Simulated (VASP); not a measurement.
# Li3Ta (I4/mmm) in VASP: further runs, part 2 of 2

VASP 6.6.1. Earlier steps stand in the parts before.

## 4. Relaxation of cell and atoms, PBE

This run uses another cell than the first one, of 13.31 Å³/atom.

INCAR reads:

```
SYSTEM = Li3Ta
ALGO = Fast
EDIFF = 1E-6
EDIFFG = -0.04
ENCUT = 600
GGA = PE
IBRION = 2
ISIF = 3
ISMEAR = 0
LASPH = .TRUE.
LCHARG = .FALSE.
LREAL = .FALSE.
LWAVE = .FALSE.
NELM = 80
NSW = 90
PREC = Accurate
SIGMA = 0.1
```

KPOINTS reads:

```
k-points
0
G
  6 6 6
  0 0 0
```

POSCAR reads:

```
Li3Ta
1.0
   -1.8131289043      1.8131289043      4.0501061239
    1.8131289043     -1.8131289043      4.0501061239
    1.8131289043      1.8131289043     -4.0501061239
Li Ta
3 1
Direct
    0.5000000000      0.5000000000      0.0000000000
    0.2500000000      0.7500000000      0.5000000000
    0.7500000000      0.2500000000      0.5000000000
    0.0000000000      0.0000000000      0.0000000000
```

Potentials or basis: VASP PAW PBE potentials, release 64 (Li_sv, Ta_pv).

Run with:

```sh
> cat potpaw_PBE.64/Li_sv/POTCAR potpaw_PBE.64/Ta_pv/POTCAR > POTCAR
> mpirun -np 1 vasp_std > vasp.out
```

OUTCAR:

```text
SYSTEM = Li3Ta
   EDIFF = 1E-6
   EDIFFG = -0.04
   ENCUT = 600
   GGA = PE
   IBRION = 2
   ISIF = 3
   ISMEAR = 0
   LASPH = .TRUE.
   LREAL = .FALSE.
   NELM = 80
   NSW = 90
   PREC = Accurate

 ion  position               nearest neighbor table
   1  0.500  0.500  0.000-   4 2.56   4 2.56   4 2.56   4 2.56
   2  0.250  0.750  0.500-   3 2.56   3 2.56   3 2.56   3 2.56   4 2.72   4 2.72   4 2.72   4 2.72

   3  0.750  0.250  0.500-   2 2.56   2 2.56   2 2.56   2 2.56   4 2.72   4 2.72   4 2.72   4 2.72

   4  0.000  0.000  0.000-   1 2.56   1 2.56   1 2.56   1 2.56   3 2.72   2 2.72   3 2.72   2 2.72
                             3 2.72   3 2.72   2 2.72   2 2.72

  LATTYP: Found a body centered tetragonal cell.
 ALAT       =     3.6262578086
 C/A-ratio  =     2.2337662338

  Lattice vectors:

 A1 = (  -1.8131289043,   1.8131289043,   4.0501061239)
 A2 = (   1.8131289043,  -1.8131289043,   4.0501061239)
 A3 = (   1.8131289043,   1.8131289043,  -4.0501061239)

Analysis of symmetry for initial positions (statically):
=====================================================================
 Subroutine PRICEL returns:
 Original cell was already a primitive cell.

 Routine SETGRP: Setting up the symmetry group for a
 body centered tetragonal supercell.

 Subroutine GETGRP returns: Found 16 space group operations
 (whereof 16 operations were pure point group operations)
 out of a pool of 16 trial point group operations.

The static configuration has the point symmetry D_4h.

Analysis of symmetry for dynamics (positions and initial velocities):
=====================================================================
 Subroutine PRICEL returns:
 Original cell was already a primitive cell.

 Routine SETGRP: Setting up the symmetry group for a
 body centered tetragonal supercell.

 Subroutine GETGRP returns: Found 16 space group operations
 (whereof 16 operations were pure point group operations)
 out of a pool of 16 trial point group operations.

The dynamic configuration has the point symmetry D_4h.

[... 147 lines left out ...]
 Free energy of the ion-electron system (eV)
  ---------------------------------------------------
  ext. energy  EPLUGINS =         0.00000000
  ---------------------------------------------------
  free energy    TOTEN  =       -13.62432801 eV

  energy without entropy =      -13.59646393  energy(sigma->0) =      -13.61039597

------------------------ aborting loop because EDIFF is reached ----------------------------------------

  FORCE on cell =-STRESS in cart. coord.  units (eV):
  Direction    XX          YY          ZZ          XY          YZ          ZX
  --------------------------------------------------------------------------------------
  -------------------------------------------------------------------------------------
  Total        4.1356657      4.1356657      4.0635068      0.0000000      0.0000000      0.0000000
  in kB      124.4148583    124.4148583    122.2440732      0.0000000      0.0000000      0.0000000
  external PRESSURE =     123.6912632 kB  Pullay stress =       0.0000000 kB
[... 291 lines left out ...]
--------------------------------------- Ionic step        9  -------------------------------------------

 number of electron      20.0000016 magnetization

 Free energy of the ion-electron system (eV)
  ---------------------------------------------------
  ext. energy  EPLUGINS =         0.00000000
  ---------------------------------------------------
  free energy    TOTEN  =       -14.05771267 eV

  energy without entropy =      -14.02088842  energy(sigma->0) =      -14.03930054

 E-fermi :   2.3506     XC(G=0):  -9.1777

 val. band max:        2.3449877319   @ k =  -0.3333  -0.3333   0.1667
 cond. band min:       2.3513929128   @ k =   0.1667   0.1667   0.0000
 fundamental gap:      0.0064051809
 Fermi energy:         2.3506059853

 k-point     1 :       0.0000    0.0000    0.0000
  band No.  band energies     occupation
      1     -43.2100      2.00000
      2     -43.1555      2.00000
      3     -42.7175      2.00000
      4     -32.4429      2.00000
      5     -32.3126      2.00000
      6     -32.3126      2.00000
      7      -2.7839      2.00000
      8       1.3617      2.00000
      9       1.6527      2.00000
     10       2.6067      0.00029
     11       2.7688      0.00000
     12       2.7688      0.00000
     13       3.9468      0.00000
     14       7.7007      0.00000
[... 377 lines left out ...]
      1     -43.2063      2.00000
      2     -43.1591      2.00000
      3     -42.7179      2.00000
      4     -32.4418      2.00000
      5     -32.3223      2.00000
      6     -32.3117      2.00000
      7      -2.2148      2.00000
      8       0.7478      2.00000
      9       1.4688      2.00000
     10       2.5498      0.00486
     11       3.0130      0.00000
     12       3.0861      0.00000
     13       3.4536      0.00000
     14       5.7148      0.00000

 [... further k-points ...]

------------------------ aborting loop because EDIFF is reached ----------------------------------------

  FORCE on cell =-STRESS in cart. coord.  units (eV):
  Direction    XX          YY          ZZ          XY          YZ          ZX
  --------------------------------------------------------------------------------------
  -------------------------------------------------------------------------------------
  Total       -0.0577236     -0.0577236      0.0027996      0.0000000     -0.0000000      0.0000000
  in kB       -1.4050244     -1.4050244      0.0681440      0.0000000     -0.0000000      0.0000000
  external PRESSURE =      -0.9139683 kB  Pullay stress =       0.0000000 kB
[... 19 lines left out ...]
  FREE ENERGIE OF THE ION-ELECTRON SYSTEM (eV)
  ---------------------------------------------------
  free  energy   TOTEN  =       -14.0577126712 eV

  energy  without entropy=      -14.0208884179  energy(sigma->0) =      -14.03930054

 reached required accuracy - stopping structural energy minimisation
```

OSZICAR:

```text
N       E                     dE             d eps       ncg     rms          rms(c)
DAV:   1     0.131777181851E+03    0.13178E+03   -0.11634E+04   848   0.168E+03
DAV:   2    -0.136762562046E+01   -0.13314E+03   -0.13128E+03  1062   0.377E+02
DAV:   3    -0.146522885678E+02   -0.13285E+02   -0.13113E+02  1614   0.695E+01
[... 244 lines left out ...]
RMM:  28    -0.140577086921E+02   -0.13649E-05   -0.16324E-05   622   0.364E-02    0.225E-04
RMM:  29    -0.140577098939E+02   -0.12019E-05   -0.14190E-05   619   0.345E-02    0.254E-04
RMM:  30    -0.140577112016E+02   -0.13077E-05   -0.15117E-05   590   0.326E-02    0.225E-04
RMM:  31    -0.140577119632E+02   -0.76159E-06   -0.10689E-05   586   0.310E-02    0.284E-04
RMM:  32    -0.140577126712E+02   -0.70799E-06   -0.88503E-06   601   0.292E-02
   9 F= -.14057713E+02 E0= -.14039301E+02  d E =-.220044E-01
```

CONTCAR:

```text
Li3Ta
   1.00000000000000
    -1.8873024973141621    1.8873024973141621    4.6199494334532458
     1.8873024973141621   -1.8873024973141621    4.6199494334532458
     1.8873024973141621    1.8873024973141621   -4.6199494334532458
  Li              Ta
     3     1
Direct
     0.5000000000000000    0.5000000000000000    1.0000000000000000
     0.2500000000000000    0.7500000000000000    0.5000000000000000
     0.7500000000000000    0.2500000000000000    0.5000000000000000
     0.0000000000000000    0.0000000000000000    1.0000000000000000

  0.00000000E+00  0.00000000E+00  0.00000000E+00
  0.00000000E+00  0.00000000E+00  0.00000000E+00
  0.00000000E+00  0.00000000E+00  0.00000000E+00
  0.00000000E+00  0.00000000E+00  0.00000000E+00
```

It took 27 min on 1 thread of Oxide Virtual Turin-like, shared host; peak memory 0.23 GiB.

What came out:

```
Free energy                           : -14.0577 eV
Relaxed volume                        : 16.46 Å³/atom
Relaxed cell                          : a = 5.336 Å, b = 5.336 Å, c = 5.336 Å, α = 138.57°, β = 138.57°, γ = 60.03°
Space group after relaxing (to 0.1 Å) : I4/mmm (No. 139)
Energy gained by relaxing             : 108.3 meV/atom
Ionic steps                           : 9
Pressure after relaxing               : -0.1 GPa
Band gap on the k mesh                : zero (bands 10 and 11 overlap by 0.60 eV)
```

Stress tensor (GPa, compression positive):
```
-0.14  0.00  0.00
 0.00 -0.14  0.00
 0.00  0.00  0.01
```

The path:
```
step  energy change (eV)  largest force (eV/Å)  pressure (GPa)  volume (Å³)
   1              0.0000                0.0000           12.37        53.26
   2             -0.3740                0.0000            2.97        61.58
   3             -0.4087                0.0000           -0.74        67.01
   4             -0.4115                0.0000           -0.03        65.83
   5             -0.4114                0.0000            0.16        65.56
   6             -0.4124                0.0000            0.14        65.58
   7             -0.4157                0.0000            0.11        65.63
   8             -0.4231                0.0000            0.05        65.72
   9             -0.4334                0.0000           -0.09        65.82
```

Final structure:
```xyz
4
Lattice="-1.8873 1.8873 4.6199 1.8873 -1.8873 4.6199 1.8873 1.8873 -4.6199" Properties=species:S:1:pos:R:3 pbc="T T T"
Li    1.8873    1.8873    0.0000
Li    1.8873    0.0000    2.3100
Li    0.0000    1.8873    2.3100
Ta    1.8873    1.8873   -4.6199
```

Caveat: the cutoff is under 1.25 times the usual one of these potentials, so pressure, stress and relaxed cells hold a basis-set (Pulay) error; the volume moved by over 15 % at a fixed basis, so the end points are rough; spin-orbit coupling is left out, which moves the levels of the heavy elements.

## 5. Single point, PBE

This run uses another cell than the first one, of 16.53 Å³/atom.

INCAR reads:

```
SYSTEM = Li3Ta
  PREC = Accurate
  ENCUT = 520
  EDIFF = 1E-6
  ISMEAR = 0
  SIGMA = 0.1
  LREAL = .FALSE.
  LASPH = .TRUE.
  NELM = 100
  ALGO = Fast
  ISIF = 2
  LWAVE = .FALSE.
  LCHARG = .FALSE.
  GGA = PE
  NBANDS = 18
```

KPOINTS reads:

```
regular mesh
0
G
  18 18 18
  0 0 0
```

POSCAR reads:

```
Li3Ta
1.0
   -1.8797867259      1.8797867259      4.6790693400
    1.8797867259     -1.8797867259      4.6790693400
    1.8797867259      1.8797867259     -4.6790693400
Li Ta
3 1
Direct
    0.5000000000      0.5000000000      0.0000000000
    0.2500000000      0.7500000000      0.5000000000
    0.7500000000      0.2500000000      0.5000000000
    0.0000000000      0.0000000000      0.0000000000
```

Potentials or basis: VASP PAW PBE potentials, release 64 (Li_sv, Ta_pv).

Run with:

```sh
> cat potpaw_PBE.64/Li_sv/POTCAR potpaw_PBE.64/Ta_pv/POTCAR > POTCAR
> mpirun -np 1 vasp_std > vasp.out
```

OUTCAR:

```text
SYSTEM = Li3Ta
   PREC = Accurate
   ENCUT = 520
   EDIFF = 1E-6
   ISMEAR = 0
   LREAL = .FALSE.
   LASPH = .TRUE.
   NELM = 100
   ISIF = 2
   GGA = PE

 ion  position               nearest neighbor table
   1  0.500  0.500  0.000-   4 2.66   4 2.66   4 2.66   4 2.66
   2  0.250  0.750  0.500-   4 3.00   4 3.00   4 3.00   4 3.00
   3  0.750  0.250  0.500-   4 3.00   4 3.00   4 3.00   4 3.00
   4  0.000  0.000  0.000-   1 2.66   1 2.66   1 2.66   1 2.66   3 3.00   2 3.00   3 3.00   2 3.00
                             3 3.00   3 3.00   2 3.00   2 3.00

  LATTYP: Found a body centered tetragonal cell.
 ALAT       =     3.7595734518
 C/A-ratio  =     2.4891490484

  Lattice vectors:

 A1 = (  -1.8797867259,   1.8797867259,   4.6790693400)
 A2 = (   1.8797867259,  -1.8797867259,   4.6790693400)
 A3 = (   1.8797867259,   1.8797867259,  -4.6790693400)

Analysis of symmetry for initial positions (statically):
=====================================================================
 Subroutine PRICEL returns:
 Original cell was already a primitive cell.

 Routine SETGRP: Setting up the symmetry group for a
 body centered tetragonal supercell.

[... 175 lines left out ...]
 fundamental gap:      0.0002780468
 Fermi energy:         2.3227603576

 k-point     1 :       0.0000    0.0000    0.0000
  band No.  band energies     occupation
      1     -43.2600      2.00000
      2     -43.2037      2.00000
      3     -42.7500      2.00000
      4     -32.4455      2.00000
      5     -32.3426      2.00000
      6     -32.3426      2.00000
[... 481 lines left out ...]
      5     -32.3593      2.00000
      6     -32.3422      2.00000
[... 10 lines left out ...]
     17       9.0258      0.00000
     18       9.9566      0.00000

 [... further k-points ...]

------------------------ aborting loop because EDIFF is reached ----------------------------------------

  FORCE on cell =-STRESS in cart. coord.  units (eV):
  Direction    XX          YY          ZZ          XY          YZ          ZX
  --------------------------------------------------------------------------------------
  -------------------------------------------------------------------------------------
  Total       -0.0266987     -0.0266987     -0.0414478      0.0000000      0.0000000      0.0000000
  in kB       -0.6467910     -0.6467910     -1.0040955      0.0000000      0.0000000      0.0000000
  external PRESSURE =      -0.7658925 kB  Pullay stress =       0.0000000 kB

 VOLUME and BASIS-vectors are now :
 -----------------------------------------------------------------------------
  energy-cutoff  :      520.00
  volume of cell :       66.14
      direct lattice vectors                 reciprocal lattice vectors
    -1.879786726  1.879786726  4.679069340     0.000000000  0.265987621  0.106858857
     1.879786726 -1.879786726  4.679069340     0.265987621  0.000000000  0.106858857
     1.879786726  1.879786726 -4.679069340     0.265987621  0.265987621  0.000000000

 POSITION                                       TOTAL-FORCE (eV/Angst)
 -----------------------------------------------------------------------------------
      0.00000      0.00000      4.67907        -0.000000     -0.000000     -0.000000
      1.87979     -0.00000      2.33953         0.000000      0.000000      0.000000
     -0.00000      1.87979      2.33953        -0.000000     -0.000000     -0.000000
      0.00000      0.00000      0.00000        -0.000000     -0.000000     -0.000000
 -----------------------------------------------------------------------------------
    total drift:                               -0.000000     -0.000000      0.000000

  FREE ENERGIE OF THE ION-ELECTRON SYSTEM (eV)
  ---------------------------------------------------
  free  energy   TOTEN  =       -14.0603235362 eV

  energy  without entropy=      -14.0217167534  energy(sigma->0) =      -14.04102014
```

OSZICAR:

```text
N       E                     dE             d eps       ncg     rms          rms(c)
DAV:   1     0.127838098260E+03    0.12784E+03   -0.99873E+03 17592   0.115E+03
DAV:   2    -0.188349659846E+01   -0.12972E+03   -0.12688E+03 21460   0.298E+02
DAV:   3    -0.151712938819E+02   -0.13288E+02   -0.13114E+02 31030   0.557E+01
[... 24 lines left out ...]
RMM:  28    -0.140603176667E+02   -0.31630E-05   -0.28775E-05 25519   0.283E-02    0.394E-04
RMM:  29    -0.140603197087E+02   -0.20420E-05   -0.20086E-05 23340   0.254E-02    0.276E-04
RMM:  30    -0.140603213035E+02   -0.15948E-05   -0.16390E-05 22525   0.233E-02    0.411E-04
RMM:  31    -0.140603226099E+02   -0.13064E-05   -0.12033E-05 22830   0.215E-02    0.350E-04
RMM:  32    -0.140603235362E+02   -0.92632E-06   -0.98260E-06 22158   0.199E-02
   1 F= -.14060324E+02 E0= -.14041020E+02  d E =-.386068E-01
```

It took 74 min on 1 thread of Oxide Virtual Turin-like, shared host; peak memory 0.61 GiB.

What came out:

```yaml
Free_energy: -14.0603 eV
Band_gap_on_the_k_mesh: zero (bands 10 and 11 overlap by 0.54 eV)
```

Levels at points of the mesh, in eV from the Fermi level:
```
           k point  band 6  band 7  band 8  band 9  band 10  band 11  band 12  band 13  band 14  band 15
(0.00, 0.00, 0.00)  -34.67   -5.12   -1.00   -0.72     0.14     0.49     0.49     1.61     5.39     5.39
(0.50, 0.00, 0.00)  -34.66   -3.47   -1.74   -1.34    -0.12     0.02     1.15     1.28     2.53     4.83
(0.50, 0.50, 0.00)  -34.71   -1.91   -0.62   -0.49    -0.38     0.19     0.21     0.39     2.68     2.69
(0.50, 0.50, 0.50)  -34.67   -4.41   -2.44   -0.90     0.16     1.16     1.16     1.64     3.27     3.27
```

Caveat: the cutoff is under 1.25 times the usual one of these potentials, so pressure, stress and relaxed cells hold a basis-set (Pulay) error; spin-orbit coupling is left out, which moves the levels of the heavy elements.

## 6. Overview

| task | cell | k mesh | cutoff (eV) | gap on the mesh (eV) |
| --- | --- | --- | --- | --- |
| single point | a = 5.377 Å, angles 139.2, 139.2, 59.1°, 4 atoms | 6 × 6 × 6 | 520 | none |
| single point | a = 4.794 Å, angles 135.6, 135.6, 64.7°, 4 atoms | 8 × 8 × 8 | 520 | none |
| relaxation of cell and atoms | relaxed from a = 4.794 Å, angles 135.6, 135.6, 64.7°, 4 atoms | 6 × 6 × 6 | 600 | none |
| single point | a = 5.382 Å, angles 139.1, 139.1, 59.2°, 4 atoms | 18 × 18 × 18 | 520 | none |

Alike in all rows: level PBE; potentials or basis VASP PAW PBE potentials, release 64 (Li_sv, Ta_pv); no spin polarisation; smearing gaussian 0.1 eV.

Caveats: the cutoff is under 1.25 times the usual one of these potentials, so pressure, stress and relaxed cells hold a basis-set (Pulay) error; spin-orbit coupling is left out, which moves the levels of the heavy elements; the volume moved by over 15 % at a fixed basis, so the end points are rough (at least some runs).

Total energies depend on the potentials used, so only differences within one code and one set of settings carry meaning.

The gap in the log of VASP goes by the Fermi energy; the results here count the filled bands.